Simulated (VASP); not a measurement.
# TaO3 in VASP: further runs

TaO3 is run at these levels: PBE+D3(BJ); tasks: single point.

Everything below comes from runs of VASP 6.6.1. Logs are shortened: lines on timing, memory, paths and dates and some standing lists are left out, and cuts for length are marked.

## Step 1: The cell of the first run

The cell holds a slab with vacuum, 4 atoms: a = 3.028 Å, b = 3.028 Å, c = 19.253 Å, α = 90.00°, β = 90.00°, γ = 120.00°.

## Step 2: Single point, PBE+D3(BJ), collinear spin

Contents of INCAR:

```
SYSTEM = TaO3
  ALGO = Normal
  DIPOL = 0.5 0.5 0.305
  EDIFF = 1E-6
  ENCUT = 520
  GGA = PE
  GGA_COMPAT = .FALSE.
  IDIPOL = 3
  ISIF = 2
  ISMEAR = 0
  ISPIN = 2
  IVDW = 12
  LASPH = .TRUE.
  LCHARG = .TRUE.
  LDIPOL = .TRUE.
  LELF = .TRUE.
  LMAXMIX = 4
  LORBIT = 11
  LREAL = .FALSE.
  LVACPOTAV = .TRUE.
  LVHAR = .TRUE.
  LWAVE = .FALSE.
  MAGMOM = 0 0 0 2
  NBANDS = 26
  NELM = 200
  NELMDL = -8
  PREC = Accurate
  SIGMA = 0.1
```

Contents of KPOINTS:

```
k-points
0
G
  9 9 1
  0 0 0
```

Contents of POSCAR:

```
TaO3
1.0
    3.0283507987      0.0000000000      0.0000000000
   -1.5141753994      2.6226287233      0.0000000000
    0.0000000000      0.0000000000     19.2525760668
Ta O
1 3
Direct
    0.0000000000      0.0000000000      0.2662650450
    0.3333333333      0.6666666667      0.3247656856
    0.6666666667      0.3333333333      0.2077644044
    0.4444444444      0.5555555556      0.4218955447
```

Potentials or basis: VASP PAW PBE potentials, release 64 (Ta_pv, O).

Launch:

```sh
cat potpaw_PBE.64/Ta_pv/POTCAR potpaw_PBE.64/O/POTCAR > POTCAR
mpirun -np 1 vasp_std > vasp.out
```

OUTCAR:

```text
SYSTEM = TaO3
   EDIFF = 1E-6
   ENCUT = 520
   GGA = PE
   ISIF = 2
   ISMEAR = 0
   ISPIN = 2
   IVDW = 12
   LASPH = .TRUE.
   LORBIT = 11
   LREAL = .FALSE.
   NELM = 200
   NELMDL = -8
   PREC = Accurate
 IVDW          = 12

 ion  position               nearest neighbor table
   1  0.000  0.000  0.266-   3 2.08   2 2.08   3 2.08   2 2.08   3 2.08   2 2.08
   2  0.333  0.667  0.325-   4 1.96   1 2.08   1 2.08   1 2.08
   3  0.667  0.333  0.208-   1 2.08   1 2.08   1 2.08
   4  0.444  0.556  0.422-   2 1.96

  LATTYP: Found a hexagonal cell.
 ALAT       =     3.0283507987
 C/A-ratio  =     6.3574458002

  Lattice vectors:

 A1 = (   3.0283507987,   0.0000000000,   0.0000000000)
 A2 = (  -1.5141753994,   2.6226287233,   0.0000000000)
 A3 = (   0.0000000000,   0.0000000000,  19.2525760668)

Analysis of symmetry for initial positions (statically):
=====================================================================
 Subroutine PRICEL returns:
 Original cell was already a primitive cell.

 Routine SETGRP: Setting up the symmetry group for a
 hexagonal supercell.

 Subroutine GETGRP returns: Found  2 space group operations
 (whereof  2 operations were pure point group operations)
 out of a pool of 24 trial point group operations.

The static configuration has the point symmetry C_1h.

Analysis of symmetry for dynamics (positions and initial velocities):
=====================================================================
 Subroutine PRICEL returns:
 Original cell was already a primitive cell.

 Routine SETGRP: Setting up the symmetry group for a
 hexagonal supercell.

 Subroutine GETGRP returns: Found  2 space group operations
 (whereof  2 operations were pure point group operations)
 out of a pool of 24 trial point group operations.

The dynamic configuration has the point symmetry C_1h.

Analysis of structural, dynamic, and magnetic symmetry:
=====================================================================
 Subroutine PRICEL returns:
 Original cell was already a primitive cell.

 Routine SETGRP: Setting up the symmetry group for a
 hexagonal supercell.

 Subroutine GETGRP returns: Found  2 space group operations
 (whereof  2 operations were pure point group operations)
 out of a pool of 24 trial point group operations.

The overall configuration has the point symmetry C_1h.

 Subroutine INISYM returns: Found  2 space group operations
 (whereof  2 operations are pure point group operations),
 and found     1 'primitive' translations

----------------------------------------------------------------------------------------

                                     Primitive cell

  volume of cell :     152.9086

  direct lattice vectors                    reciprocal lattice vectors
     3.028350799  0.000000000  0.000000000     0.330212735  0.190648411  0.000000000
    -1.514175399  2.622628723  0.000000000     0.000000000  0.381296823  0.000000000
     0.000000000  0.000000000 19.252576067     0.000000000  0.000000000  0.051941101

  length of vectors
     3.028350799  3.028350799 19.252576067     0.381296823  0.381296823  0.051941101

  position of ions in fractional coordinates (direct lattice)
     0.000000000  0.000000000  0.266265045
     0.333333333  0.666666667  0.324765686
     0.666666667  0.333333333  0.207764404
     0.444444444  0.555555556  0.421895545

  ion indices of the primitive-cell ions
   primitive index   ion index
                 1           1
                 2           2
                 3           3
                 4           4

----------------------------------------------------------------------------------------

 KPOINTS: k-points

Automatic generation of k-mesh.
 Grid dimensions read from file:
 generate k-points for:    9    9    1

 Generating k-lattice:

  Cartesian coordinates                     Fractional coordinates (reciprocal lattice)
     0.036690304  0.021183157  0.000000000     0.111111111 -0.000000000  0.000000000
     0.000000000  0.042366314  0.000000000     0.000000000  0.111111111  0.000000000
     0.000000000  0.000000000  0.051941101     0.000000000  0.000000000  1.000000000

  Length of vectors
     0.042366314  0.042366314  0.051941101

  Shift w.r.t. Gamma in fractional coordinates (k-lattice)
     0.000000000  0.000000000  0.000000000

 Subroutine IBZKPT returns following result:
 ===========================================

 Found     25 irreducible k-points:

 Following reciprocal coordinates:
            Coordinates               Weight
  0.000000  0.000000  0.000000      1.000000
  0.111111 -0.000000  0.000000      4.000000
 -0.111111  0.111111  0.000000      2.000000
  0.222222 -0.000000  0.000000      4.000000
 -0.222222  0.222222  0.000000      2.000000
  0.333333  0.000000  0.000000      4.000000
[... 16 lines left out ...]
 -0.222222 -0.444444  0.000000      4.000000
  0.444444  0.333333  0.000000      4.000000
   k-points           NKPTS =     25   k-points in BZ     NKDIM =     25   number of bands    NBANDS=     26
   number of dos      NEDOS =    301   number of ions     NIONS =      4
   total plane-waves  NPLWV =  82944
   dimension x,y,z NGX =    24 NGY =   24 NGZ =  144
   dimension x,y,z NGXF=    48 NGYF=   48 NGZF=  288
   ions per type =               1   3
   NGX,Y,Z   is equivalent  to a cutoff of  13.18, 13.18, 12.43 a.u.
   NGXF,Y,Z  is equivalent  to a cutoff of  26.35, 26.35, 24.87 a.u.
 SYSTEM =  TaO3
   PREC   = accura    normal or accurate (medium, high low for compatibility)
   ISTART =      0    job   : 0-new  1-cont  2-samecut
   ICHARG =      2    charge: 1-file 2-atom 10-const
   ISPIN  =      2    spin polarized calculation?
   LNONCOLLINEAR =      F non collinear calculations
   LSORBIT =      F    spin-orbit coupling
   LASPH  =      T    aspherical Exc in radial PAW
   ENCUT  =  520.0 eV  38.22 Ry    6.18 a.u.   5.63  5.63 35.80*2*pi/ulx,y,z
   NELM   =    200;   NELMIN=  2; NELMDL= -8     # of ELM steps
   EDIFF  = 0.1E-05   stopping-criterion for ELM
   LREAL  =      F    real-space projection
   EDIFFG = 0.1E-04   stopping-criterion for IOM
   NSW    =      0    number of steps for IOM
   IBRION =     -1    ionic relax: 0-MD 1-quasi-New 2-CG
   NFREE  =      0    steps in history (QN), initial steepest desc. (CG)
   ISIF   =      2    stress and relaxation
   ISYM   =      2    0-nonsym 1-usesym 2-fastsym
   POTIM  = 0.5000    time-step for ionic-motion
   TEBEG  =    0.0;   TEEND  =   0.0 temperature during run
   PSTRESS=    0.0 pullay stress
   NELECT =      29.0000    total number of electrons
   NUPDOWN=      -1.0000    fix difference up-down
   EMIN   =  10.00;   EMAX   =-10.00  energy-range for DOS
   EFERMI =   0.00;   METHOD = LEGACY
   ISMEAR =     0;   SIGMA  =   0.10  broadening in eV -4-tet -1-fermi 0-gaus
   EFERMI_NEDOS =   21; number of points for ismear=-14 and -15
   IALGO  =     38    algorithm
   IMIX   =      4    mixing-type and parameters
     AMIX     =   0.40;   BMIX     =  1.00
     AMIX_MAG =   1.60;   BMIX_MAG =  1.00
  volume/ion in A,a.u.               =      38.23       257.97
  Fermi-wavevector in a.u.,A,eV,Ry     =   0.940582  1.777443 12.037012  0.884695
  Thomas-Fermi vector in A             =   2.068009
   LORBIT       =     11    0 simple, 1 ext, 2 COOP (PROOUT), +10 PAW based schemes
   GGA     = PE    functional components
   LHFCALC =     F    Hartree Fock is set to
   AEXX    =    0.0000 exact exchange contribution
   IVDW    =    12    specifies the selected vdW correction
   LEPSILON=     F    determine dielectric tensor
   LRPA    =     F    only Hartree local field effects (RPA)
 spin polarized calculation
 Gauss-broadening in eV      SIGMA  =   0.10
  energy-cutoff  :      520.00
  volume of cell :      152.91
 maximum number of plane-waves:      4199
   NGX = 11   NGY = 11   NGZ = 71

 dipolmoment           0.000000      0.000000     -0.009609 electrons x Angstroem

 number of electron      29.0000009 magnetization       1.3969828

 dipolmoment           0.000000      0.000000      0.103183 electrons x Angstroem

 Free energy of the ion-electron system (eV)
  ---------------------------------------------------
  ext. energy  EPLUGINS =         0.00000000
  ---------------------------------------------------
  free energy    TOTEN  =       -30.57763437 eV

  energy without entropy =      -30.56485898  energy(sigma->0) =      -30.57124667

 E-fermi :  -3.1983     XC(G=0):  -3.9498

 val. band max:       -3.2183911306   @ k =   0.0000   0.0000   0.0000
 cond. band min:      -3.1931895753   @ k =  -0.4444   0.3333   0.0000
 fundamental gap:      0.0252015553
 Fermi energy:        -3.1983406374

 spin component 1

 k-point     1 :       0.0000    0.0000    0.0000
  band No.  band energies     occupation
      1     -39.6156      1.00000
      2     -39.2665      1.00000
      3     -39.2622      1.00000
      4     -24.5308      1.00000
      5     -22.8606      1.00000
      6     -21.1048      1.00000
[... 685 lines left out ...]
     25       8.5394      0.00000
     26       8.7097      0.00000

 [... further k-points ...]

 spin component 2

 k-point     1 :       0.0000    0.0000    0.0000
  band No.  band energies     occupation
      1     -39.8183      1.00000
      2     -39.4587      1.00000
      3     -39.4529      1.00000
      4     -24.4943      1.00000
      5     -22.7553      1.00000
      6     -18.3993      1.00000
[... 685 lines left out ...]
     25       8.4651      0.00000
     26       8.6053      0.00000

 [... further k-points ...]

------------------------ aborting loop because EDIFF is reached ----------------------------------------

 Edisp (eV)   -0.53939

 E8    (eV) :    -0.2287

  FORCE on cell =-STRESS in cart. coord.  units (eV):
  Direction    XX          YY          ZZ          XY          YZ          ZX
  --------------------------------------------------------------------------------------
  -------------------------------------------------------------------------------------
  Total       0.03762     0.02906     1.32816    -0.00742    -0.17118     0.29649
  in kB       0.39420     0.30448    13.91649    -0.07770    -1.79358     3.10658
  external pressure =        4.87 kB  Pullay stress =        0.00 kB

 VOLUME and BASIS-vectors are now :
 -----------------------------------------------------------------------------
  energy-cutoff  :      520.00
  volume of cell :      152.91
      direct lattice vectors                 reciprocal lattice vectors
     3.028350799  0.000000000  0.000000000     0.330212735  0.190648411  0.000000000
    -1.514175399  2.622628723  0.000000000     0.000000000  0.381296823  0.000000000
     0.000000000  0.000000000 19.252576067     0.000000000  0.000000000  0.051941101

 POSITION                                       TOTAL-FORCE (eV/Angst)
 -----------------------------------------------------------------------------------
      0.00000      0.00000      5.12629         0.085301     -0.049248      0.072351
     -0.00000      1.74842      6.25258        -0.184944      0.106778     -1.310458
      1.51418      0.87421      4.00000        -0.050043      0.028892      0.201177
      0.50473      1.45702      8.12258         0.149686     -0.086421      1.036930
 -----------------------------------------------------------------------------------
    total drift:                               -0.000044      0.000026     -0.000768

  FREE ENERGIE OF THE ION-ELECTRON SYSTEM (eV)
  ---------------------------------------------------
  free  energy   TOTEN  =       -31.1170200166 eV

  energy  without entropy=      -31.1042446209  energy(sigma->0) =      -31.11063232

 vacuum level on the upper side and lower side of the slab         4.298         1.949

 total charge

# of ion       s       p       d       tot
------------------------------------------
    1        0.306   6.271   2.255   8.832
    2        1.583   3.427   0.000   5.010
    3        1.573   3.456   0.000   5.030
    4        1.632   2.952   0.000   4.584
--------------------------------------------------
tot          5.095  16.107   2.255  23.456

 magnetization (x)

# of ion       s       p       d       tot
------------------------------------------
    1       -0.005  -0.000  -0.283  -0.288
    2        0.015   0.016   0.000   0.031
    3       -0.000  -0.018   0.000  -0.019
    4        0.015   1.432   0.000   1.447
--------------------------------------------------
tot          0.025   1.430  -0.283   1.172
```

It took 8.3 min on 1 thread of Oxide Virtual Turin-like, shared host; peak memory 0.4 GiB.

Results:

```
Free energy                                           : -31.1170 eV
Largest force                                         : 1.328 eV/Å
Net moment                                            : 1.40 μB per cell
Site moments                                          : Ta -0.29; O +0.03, -0.02, +1.45 μB
Valence electrons inside the program's atomic spheres : Ta 8.83; O 5.01, 5.03, 4.58
Dispersion energy per atom                            : -0.135 eV
```

Forces on the atoms (eV/Å):
```
Ta   0.085 -0.049  0.072
O   -0.185  0.107 -1.310
O   -0.050  0.029  0.201
O    0.150 -0.086  1.037
```

Caveat: spin-orbit coupling is left out, which moves the levels of the heavy elements.

## Step 3: Single point, PBE+D3(BJ), collinear spin

Contents of INCAR:

```
SYSTEM = TaO3
ALGO     = Normal         ! electronic algorithm
DIPOL    = 0.5 0.5 0.321
EDIFF    = 1E-6           ! SCF threshold, eV
ENCUT    = 520            ! plane-wave cutoff, eV
GGA      = PE             ! functional
GGA_COMPAT= .False.      
IDIPOL   = 3            
ISIF     = 2              ! what is computed and relaxed
ISMEAR   = 0              ! smearing method
ISPIN    = 2              ! spin polarisation
IVDW     = 12             ! dispersion correction
LASPH    = .True.         ! aspherical terms in the spheres
LCHARG   = .False.        ! write CHGCAR
LDIPOL   = .True.       
LMAXMIX  = 4              ! l up to which the mixer works
LORBIT   = 11             ! projections on sites
LREAL    = .False.        ! projectors in reciprocal space
LWAVE    = .False.        ! write WAVECAR
MAGMOM   = 0 0 0 2        ! initial moments
NBANDS   = 26             ! bands
NELM     = 200            ! most SCF steps
NELMDL   = -8           
PREC     = Accurate       ! precision mode
SIGMA    = 0.1            ! smearing width, eV
```

Contents of KPOINTS:

```
k-points
0
Gamma
  9 9 1
  0 0 0
```

Changes to POSCAR since step 2:

```diff
@@ -11,2 +11,2 @@
     0.6666666667      0.3333333333      0.2077644044
-    0.4444444444      0.5555555556      0.4218955447
+    0.4444444444      0.5555555556      0.4842248660
```

Potentials or basis: VASP PAW PBE potentials, release 64 (Ta_pv, O).

Launch:

```sh
cat potpaw_PBE.64/Ta_pv/POTCAR potpaw_PBE.64/O/POTCAR > POTCAR
mpirun -np 1 vasp_std > vasp.out
```

Wall time 15 min (1 thread of Oxide Virtual Turin-like, shared host); peak memory 0.4 GiB.

It converged, with:

- Free energy: -31.3123 eV
- Largest force: 0.331 eV/Å
- Net moment: 1.92 μB per cell
- Site moments: Ta -0.02; O +0.00, -0.00, +1.58 μB
- Valence electrons inside the program's atomic spheres: Ta 8.82; O 5.02, 5.03, 4.54
- Dispersion energy per atom: -0.120 eV

Forces in eV/Å, atoms in the order of the input:
```
Ta   0.005 -0.003  0.331
O    0.006 -0.004 -0.184
O   -0.006  0.003 -0.081
O   -0.005  0.003 -0.066
```

Levels at points of the mesh, in eV from the Fermi level:
Spin up:
| k point | band 12 | band 13 | band 14 | band 15 | band 16 | band 17 | band 18 | band 19 |
| --- | --- | --- | --- | --- | --- | --- | --- | --- |
| (0.00, 0.00, 0.00) | -3.97 | -3.74 | -2.05 | -2.02 | 0.19 | 0.19 | 1.70 | 3.01 |
Spin down:
```tsv
k point	band 11	band 12	band 13	band 14	band 15	band 16	band 17	band 18
(0.00, 0.00, 0.00)	-3.97	-3.97	-0.12	0.16	0.16	0.90	0.91	1.70
```

Caveat: spin-orbit coupling is left out, which moves the levels of the heavy elements.

## Step 4: Single point, PBE+D3(BJ), collinear spin

Contents of INCAR:

```
SYSTEM = TaO3
  ALGO = Normal
  DIPOL = 0.5 0.5 0.295
  EDIFF = 1E-6
  ENCUT = 520
  GGA = PE
  GGA_COMPAT = .FALSE.
  IDIPOL = 3
  ISIF = 2
  ISMEAR = 0
  ISPIN = 2
  IVDW = 12
  LASPH = .TRUE.
  LCHARG = .TRUE.
  LDIPOL = .TRUE.
  LELF = .TRUE.
  LMAXMIX = 4
  LORBIT = 11
  LREAL = .FALSE.
  LVACPOTAV = .TRUE.
  LVHAR = .TRUE.
  LWAVE = .FALSE.
  MAGMOM = 0 0 0 2
  NBANDS = 26
  NELM = 200
  NELMDL = -8
  PREC = Accurate
  SIGMA = 0.1
```

Contents of KPOINTS:

```
k-points
0
G
  9 9 1
  0 0 0
```

Changes to POSCAR since step 3:

```diff
@@ -11,2 +11,2 @@
     0.6666666667      0.3333333333      0.2077644044
-    0.4444444444      0.5555555556      0.4842248660
+    0.8888888889      0.1111111111      0.3824203079
```

Launch:

```sh
cat potpaw_PBE.64/Ta_pv/POTCAR potpaw_PBE.64/O/POTCAR > POTCAR
mpirun -np 1 vasp_std > vasp.out
```

Run time: 9.3 min. Hardware: 1 thread of Oxide Virtual Turin-like, shared host; peak memory 0.39 GiB.

The run converged. Its results:

```
Free energy                                           : -31.0690 eV
Largest force                                         : 4.240 eV/Å
Band gap on the k mesh                                : zero (filled and empty bands overlap)
Net moment                                            : 1.00 μB per cell
Site moments                                          : Ta -0.18; O +0.10, -0.01, +0.94 μB
Valence electrons inside the program's atomic spheres : Ta 8.85; O 4.98, 5.04, 4.70
Dispersion energy per atom                            : -0.140 eV
```

Forces in eV/Å, atoms in the order of the input:
```
Ta   0.519 -0.300  3.485
O   -1.297  0.749 -3.967
O   -0.369  0.213  0.097
O    1.148 -0.663  0.384
```

Levels at points of the mesh, in eV from the Fermi level:
Spin up:
```tsv
k point	band 11	band 12	band 13	band 14	band 15	band 16	band 17	band 18	band 19	band 20
(0.00, 0.00, 0.00)	-4.44	-4.13	-2.58	-1.36	-1.32	0.60	0.67	2.28	3.70	5.27
```
Spin down:
```
           k point  band 12  band 13  band 14  band 15  band 16  band 17
(0.00, 0.00, 0.00)    -4.07    -1.73    -0.32    -0.19     0.76     1.74
```

Caveat: spin-orbit coupling is left out, which moves the levels of the heavy elements.

## Step 5: Overview

```tsv
cell	gap on the mesh (eV)	moment (μB)	largest force (eV/Å)
as given, atomic positions A	none	1.40	1.33
as given, atomic positions B	none	1.92	0.33
as given, atomic positions C	none	1.00	4.24
```

Alike in all rows: task single point; level PBE+D3(BJ); potentials or basis VASP PAW PBE potentials, release 64 (Ta_pv, O); spin collinear; k mesh 9 × 9 × 1; cutoff (eV) 520; smearing gaussian 0.1 eV.

Caveats: spin-orbit coupling is left out, which moves the levels of the heavy elements.

Absolute energies hang on the potentials; compare differences alone.

The gap in the log of VASP goes by the Fermi energy; the results here count the filled bands.